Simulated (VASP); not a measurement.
# Cr (P6/mmm) in VASP: notebook

Runs on Cr. Level: RPBE. Tasks: single point.

All numbers are computed with VASP 6.6.1; they aren't measurements. Logs are shortened: lines on timing, memory, paths and dates and some standing lists are left out, and cuts for length are marked.

## Step 1: The cell of the first run

The structure is hexagonal, space group P6/mmm (No. 191). The conventional cell has a = 4.262 Å, b = 4.262 Å, c = 2.305 Å, α = 90.00°, β = 90.00°, γ = 120.00°. Within 3.0 Å of Cr (site symmetry 6/mmm) lie 14 Cr at 2.31 to 2.72 Å. Within 3.0 Å of Cr (site symmetry -6m2) lie 11 Cr at 2.31 to 2.72 Å.

This isn't the form of Cr at room conditions, which is bcc.

## Step 2: Single point, RPBE, collinear spin, ferromagnetic start

Input file INCAR:

```
ALGO = Normal
EDIFF = 1E-6
ENCUT = 500
GGA = RP
GGA_COMPAT = False
ISIF = 2
ISMEAR = -1
ISPIN = 2
LASPH = True
LCHARG = False
LMAXMIX = 4
LORBIT = 11
LREAL = False
LWAVE = False
MAGMOM = 1.5 1.5 1.5
NBANDS = 29
NELM = 200
PREC = Accurate
SIGMA = 0.05
```

Input file KPOINTS:

```
k-points
0
Gamma
  9 9 13
```

Input file POSCAR:

```
Cr
1.0
    4.2624829902      0.0000000000      0.0000000000
   -2.1312414951      3.6914185528      0.0000000000
    0.0000000000      0.0000000000      2.3053997611
Cr
3
Direct
    1.0000000000      1.0000000000      0.0000000000
    0.3333333333      0.6666666667      0.5000000000
    0.6666666667      0.3333333333      0.5000000000
```

Potentials or basis: VASP PAW PBE potentials, release 64 (Cr_pv).

Started as:

```
cat potpaw_PBE.64/Cr_pv/POTCAR > POTCAR
mpirun -np 1 vasp_std > vasp.out
```

OUTCAR:

```text
EDIFF = 1E-6
   ENCUT = 500
   GGA = RP
   ISIF = 2
   ISMEAR = -1
   ISPIN = 2
   LASPH = True
   LORBIT = 11
   LREAL = False
   NELM = 200
   PREC = Accurate

 ion  position               nearest neighbor table
   1  0.000  0.000  0.000-   2 2.72   3 2.72   2 2.72   3 2.72   3 2.72   3 2.72   2 2.72   2 2.72
                             3 2.72   3 2.72   2 2.72   2 2.72
   2  0.333  0.667  0.500-   3 2.46   3 2.46   3 2.46   1 2.72   1 2.72   1 2.72   1 2.72   1 2.72
                             1 2.72
   3  0.667  0.333  0.500-   2 2.46   2 2.46   2 2.46   1 2.72   1 2.72   1 2.72   1 2.72   1 2.72
                             1 2.72

  LATTYP: Found a hexagonal cell.
 ALAT       =     4.2624829902
 C/A-ratio  =     0.5408584073

  Lattice vectors:

 A1 = (   4.2624829902,   0.0000000000,   0.0000000000)
 A2 = (  -2.1312414951,   3.6914185528,   0.0000000000)
 A3 = (   0.0000000000,   0.0000000000,   2.3053997611)

Analysis of symmetry for initial positions (statically):
=====================================================================
 Subroutine PRICEL returns:
 Original cell was already a primitive cell.

 Routine SETGRP: Setting up the symmetry group for a
 hexagonal supercell.

 Subroutine GETGRP returns: Found 24 space group operations
 (whereof 24 operations were pure point group operations)
 out of a pool of 24 trial point group operations.

The static configuration has the point symmetry D_6h.

Analysis of symmetry for dynamics (positions and initial velocities):
=====================================================================
 Subroutine PRICEL returns:
 Original cell was already a primitive cell.

 Routine SETGRP: Setting up the symmetry group for a
 hexagonal supercell.

 Subroutine GETGRP returns: Found 24 space group operations
 (whereof 24 operations were pure point group operations)
 out of a pool of 24 trial point group operations.

The dynamic configuration has the point symmetry D_6h.

Analysis of structural, dynamic, and magnetic symmetry:
=====================================================================
 Subroutine PRICEL returns:
 Original cell was already a primitive cell.

 Routine SETGRP: Setting up the symmetry group for a
 hexagonal supercell.

 Subroutine GETGRP returns: Found 24 space group operations
 (whereof 24 operations were pure point group operations)
 out of a pool of 24 trial point group operations.

The overall configuration has the point symmetry D_6h.

 Subroutine INISYM returns: Found 24 space group operations
 (whereof 24 operations are pure point group operations),
 and found     1 'primitive' translations

----------------------------------------------------------------------------------------

                                     Primitive cell

  volume of cell :      36.2746

  direct lattice vectors                    reciprocal lattice vectors
     4.262482990  0.000000000  0.000000000     0.234605042  0.135449284  0.000000000
    -2.131241495  3.691418553  0.000000000     0.000000000  0.270898568  0.000000000
     0.000000000  0.000000000  2.305399761     0.000000000  0.000000000  0.433764251

  length of vectors
     4.262482990  4.262482990  2.305399761     0.270898568  0.270898568  0.433764251

  position of ions in fractional coordinates (direct lattice)
     0.000000000  0.000000000  0.000000000
     0.333333333  0.666666667  0.500000000
     0.666666667  0.333333333  0.500000000

  ion indices of the primitive-cell ions
   primitive index   ion index
                 1           1
                 2           2
                 3           3

----------------------------------------------------------------------------------------

 KPOINTS: k-points

Automatic generation of k-mesh.
 Grid dimensions read from file:
 generate k-points for:    9    9   13

 Generating k-lattice:

  Cartesian coordinates                     Fractional coordinates (reciprocal lattice)
     0.026067227  0.015049920  0.000000000     0.111111111  0.000000000  0.000000000
     0.000000000  0.030099841  0.000000000     0.000000000  0.111111111  0.000000000
     0.000000000  0.000000000  0.033366481     0.000000000  0.000000000  0.076923077

  Length of vectors
     0.030099841  0.030099841  0.033366481

  Shift w.r.t. Gamma in fractional coordinates (k-lattice)
     0.000000000  0.000000000  0.000000000

 Subroutine IBZKPT returns following result:
 ===========================================

 Found     84 irreducible k-points:

 Following reciprocal coordinates:
            Coordinates               Weight
  0.000000  0.000000  0.000000      1.000000
  0.111111 -0.000000  0.000000      6.000000
  0.222222 -0.000000  0.000000      6.000000
  0.333333 -0.000000  0.000000      6.000000
  0.444444 -0.000000  0.000000      6.000000
  0.111111  0.111111  0.000000      6.000000
[... 16 lines left out ...]
  0.333333  0.222222  0.076923     24.000000
  0.333333  0.333333  0.076923      4.000000
 [... further k-points ...]
   k-points           NKPTS =     84   k-points in BZ     NKDIM =     84   number of bands    NBANDS=     29
   number of dos      NEDOS =    301   number of ions     NIONS =      3
   total plane-waves  NPLWV =  18432
   dimension x,y,z NGX =    32 NGY =   32 NGZ =   18
   dimension x,y,z NGXF=    64 NGYF=   64 NGZF=   36
   ions per type =               3
   NGX,Y,Z   is equivalent  to a cutoff of  12.48, 12.48, 12.98 a.u.
   NGXF,Y,Z  is equivalent  to a cutoff of  24.96, 24.96, 25.96 a.u.
 SYSTEM =  unknown system
   PREC   = accura    normal or accurate (medium, high low for compatibility)
   ISTART =      0    job   : 0-new  1-cont  2-samecut
   ICHARG =      2    charge: 1-file 2-atom 10-const
   ISPIN  =      2    spin polarized calculation?
   LNONCOLLINEAR =      F non collinear calculations
   LSORBIT =      F    spin-orbit coupling
   LASPH  =      T    aspherical Exc in radial PAW
   ENCUT  =  500.0 eV  36.75 Ry    6.06 a.u.   7.77  7.77  4.20*2*pi/ulx,y,z
   NELM   =    200;   NELMIN=  2; NELMDL= -5     # of ELM steps
   EDIFF  = 0.1E-05   stopping-criterion for ELM
   LREAL  =      F    real-space projection
   EDIFFG = 0.1E-04   stopping-criterion for IOM
   NSW    =      0    number of steps for IOM
   IBRION =     -1    ionic relax: 0-MD 1-quasi-New 2-CG
   NFREE  =      0    steps in history (QN), initial steepest desc. (CG)
   ISIF   =      2    stress and relaxation
   ISYM   =      2    0-nonsym 1-usesym 2-fastsym
   POTIM  = 0.5000    time-step for ionic-motion
   TEBEG  =    0.0;   TEEND  =   0.0 temperature during run
   PSTRESS=    0.0 pullay stress
   NELECT =      36.0000    total number of electrons
   NUPDOWN=      -1.0000    fix difference up-down
   EMIN   =  10.00;   EMAX   =-10.00  energy-range for DOS
   EFERMI =   0.00;   METHOD = LEGACY
   ISMEAR =    -1;   SIGMA  =   0.05  broadening in eV -4-tet -1-fermi 0-gaus
   EFERMI_NEDOS =   21; number of points for ismear=-14 and -15
   IALGO  =     38    algorithm
   IMIX   =      4    mixing-type and parameters
     AMIX     =   0.40;   BMIX     =  1.00
     AMIX_MAG =   1.60;   BMIX_MAG =  1.00
  volume/ion in A,a.u.               =      12.09        81.60
  Fermi-wavevector in a.u.,A,eV,Ry     =   1.632958  3.085843 36.280627  2.666551
  Thomas-Fermi vector in A             =   2.724842
   LORBIT       =     11    0 simple, 1 ext, 2 COOP (PROOUT), +10 PAW based schemes
   GGA     = RP    functional components
   LHFCALC =     F    Hartree Fock is set to
   AEXX    =    0.0000 exact exchange contribution
   IVDW    =     0    specifies the selected vdW correction
   LEPSILON=     F    determine dielectric tensor
   LRPA    =     F    only Hartree local field effects (RPA)
 spin polarized calculation
  energy-cutoff  :      500.00
  volume of cell :       36.27
 maximum number of plane-waves:       956
 NGX is ok and might be reduce to    32

 number of electron      35.9999987 magnetization       0.0558427

 Free energy of the ion-electron system (eV)
  ---------------------------------------------------
  ext. energy  EPLUGINS =         0.00000000
  ---------------------------------------------------
  free energy    TOTEN  =       -25.96548798 eV

  energy without entropy =      -25.92341533  energy(sigma->0) =      -25.94445166

 E-fermi :  10.3987     XC(G=0): -13.2615

 val. band max:       10.3985359642   @ k =   0.1111   0.1111   0.2308
 cond. band min:      10.3996021703   @ k =   0.2222  -0.0000   0.2308
 fundamental gap:      0.0010662061
 Fermi energy:        10.3987352216

 spin component 1

 k-point     1 :       0.0000    0.0000    0.0000
  band No.  band energies     occupation
      1     -32.8241      1.00000
      2     -32.8241      1.00000
      3     -32.7967      1.00000
      4     -32.7967      1.00000
      5     -32.3070      1.00000
      6     -32.3070      1.00000
[... 21 lines left out ...]
     28      17.8380      0.00000
     29      17.8824      0.00000
[... 705 lines left out ...]
 k-point    24 :       0.3333    0.3333    0.0769
  band No.  band energies     occupation
      1     -32.8751      1.00000
      2     -32.8284      1.00000
      3     -32.8284      1.00000
      4     -32.4789      1.00000
      5     -32.4789      1.00000
      6     -32.3308      1.00000
[... 21 lines left out ...]
     28      17.6840      0.00000
     29      17.8547      0.00000

 [... further k-points ...]

 spin component 2

 k-point     1 :       0.0000    0.0000    0.0000
  band No.  band energies     occupation
      1     -32.8018      1.00000
      2     -32.8018      1.00000
      3     -32.7846      1.00000
      4     -32.7846      1.00000
      5     -32.2762      1.00000
      6     -32.2762      1.00000
[... 21 lines left out ...]
     28      17.8022      0.00000
     29      17.9011      0.00000
[... 705 lines left out ...]
 k-point    24 :       0.3333    0.3333    0.0769
  band No.  band energies     occupation
      1     -32.8358      1.00000
      2     -32.8250      1.00000
      3     -32.8250      1.00000
      4     -32.4564      1.00000
      5     -32.4564      1.00000
      6     -32.2914      1.00000
[... 21 lines left out ...]
     28      17.6696      0.00000
     29      17.8993      0.00000

 [... further k-points ...]
[... 5 lines left out ...]
  --------------------------------------------------------------------------------------
  -------------------------------------------------------------------------------------
  Total       -0.0896949     -0.0896949     -0.1089104      0.0000000      0.0000000      0.0000000
  in kB       -3.9616486     -3.9616486     -4.8103615      0.0000000      0.0000000      0.0000000
  external PRESSURE =      -4.2445529 kB  Pullay stress =       0.0000000 kB

 VOLUME and BASIS-vectors are now :
 -----------------------------------------------------------------------------
  energy-cutoff  :      500.00
  volume of cell :       36.27
      direct lattice vectors                 reciprocal lattice vectors
     4.262482990  0.000000000  0.000000000     0.234605042  0.135449284  0.000000000
    -2.131241495  3.691418553  0.000000000     0.000000000  0.270898568  0.000000000
     0.000000000  0.000000000  2.305399761     0.000000000  0.000000000  0.433764251

 POSITION                                       TOTAL-FORCE (eV/Angst)
 -----------------------------------------------------------------------------------
      0.00000      0.00000      0.00000        -0.000000      0.000000      0.000000
     -0.00000      2.46095      1.15270         0.000000      0.000000      0.000000
      2.13124      1.23047      1.15270        -0.000000      0.000000     -0.000000
 -----------------------------------------------------------------------------------
    total drift:                               -0.000000      0.000000      0.000000

  FREE ENERGIE OF THE ION-ELECTRON SYSTEM (eV)
  ---------------------------------------------------
  free  energy   TOTEN  =       -25.9654879803 eV

  energy  without entropy=      -25.9234153315  energy(sigma->0) =      -25.94445166

 total charge

# of ion       s       p       d       tot
------------------------------------------
    1        0.431   6.369   4.171  10.971
    2        0.443   6.351   4.245  11.039
    3        0.443   6.351   4.245  11.039
--------------------------------------------------
tot          1.317  19.072  12.660  33.050

 magnetization (x)

# of ion       s       p       d       tot
------------------------------------------
    1       -0.001  -0.001  -0.011  -0.012
    2        0.000   0.001   0.032   0.034
    3        0.000   0.001   0.032   0.034
--------------------------------------------------
tot          0.000   0.001   0.054   0.055
```

Wall time 4.1 min (1 thread of Oxide Virtual Turin-like, shared host); peak memory 0.21 GiB.

Results:

```
Free energy                                           : -25.9655 eV
Pressure                                              : -0.4 GPa
Net moment                                            : 0.06 μB per cell
Site moments                                          : Cr -0.01, +0.03 (each value once) μB
Valence electrons inside the program's atomic spheres : Cr 10.97, 11.04 (each value once)
```

Caveat: the moments typed at the start vanished in this run; the PAW data sets were made with another functional, which shifts forces and pressure a little.

## Step 3: Single point, RPBE, collinear spin (10.64 Å³/atom)

This run uses another cell than the first one, of 10.64 Å³/atom.

Input file INCAR:

```
SYSTEM = Cr
ALGO = Normal
EDIFF = 1E-6
ENCUT = 500
GGA = RP
GGA_COMPAT = .FALSE.
ISIF = 2
ISMEAR = -1
ISPIN = 2
LASPH = .TRUE.
LCHARG = .FALSE.
LMAXMIX = 4
LORBIT = 11
LREAL = .FALSE.
LWAVE = .FALSE.
MAGMOM = -0.002 0.102 0.102
NBANDS = 29
NELM = 200
PREC = Accurate
SIGMA = 0.05
```

Input file KPOINTS:

```
k-points
0
G
  10 10 15
  0 0 0
```

Input file POSCAR:

```
Cr
1.0
    4.0846691280      0.0000000000      0.0000000000
   -2.0423345640      3.5374272309      0.0000000000
    0.0000000000      0.0000000000      2.2092276387
Cr
3
Direct
    1.0000000000      1.0000000000      0.0000000000
    0.3333333333      0.6666666667      0.5000000000
    0.6666666667      0.3333333333      0.5000000000
```

Potentials or basis: VASP PAW PBE potentials, release 64 (Cr_pv).

Started as:

```
cat potpaw_PBE.64/Cr_pv/POTCAR > POTCAR
mpirun -np 1 vasp_std > vasp.out
```

It took 4 min on 1 thread of Oxide Virtual Turin-like, shared host; peak memory 0.21 GiB.

Results (log left out):

```
Free energy                                           : -25.5058 eV
Pressure                                              : 37.0 GPa
Band gap on the k mesh                                : zero (filled and empty bands overlap)
Net moment                                            : 0.00 μB per cell
Valence electrons inside the program's atomic spheres : Cr 11.26, 11.33 (each value once)
```

Stress tensor (GPa, compression positive):
```
35.71  0.00  0.00
 0.00 35.71  0.00
 0.00  0.00 39.61
```

Levels at points of the mesh, in eV from the Fermi level:
Spin up:
```tsv
k point	band 16	band 17	band 18	band 19	band 20	band 21
(0.00, 0.00, 0.00)	-2.31	-2.07	-0.40	-0.40	1.50	1.50
(0.50, 0.00, 0.00)	-2.03	-1.90	0.64	0.84	1.57	1.65
```
Spin down:
```
           k point  band 14  band 15  band 16  band 17  band 18  band 19  band 20  band 21  band 22  band 23
(0.00, 0.00, 0.00)    -2.37    -2.31    -2.31    -2.07    -0.40    -0.40     1.50     1.50     1.56     1.56
(0.50, 0.00, 0.00)    -2.75    -2.30    -2.03    -1.90     0.64     0.84     1.57     1.65     1.73     2.02
```

Caveat: the cell stands under pressure; the PAW data sets were made with another functional, which shifts forces and pressure a little.

[end of part 1 of 2]
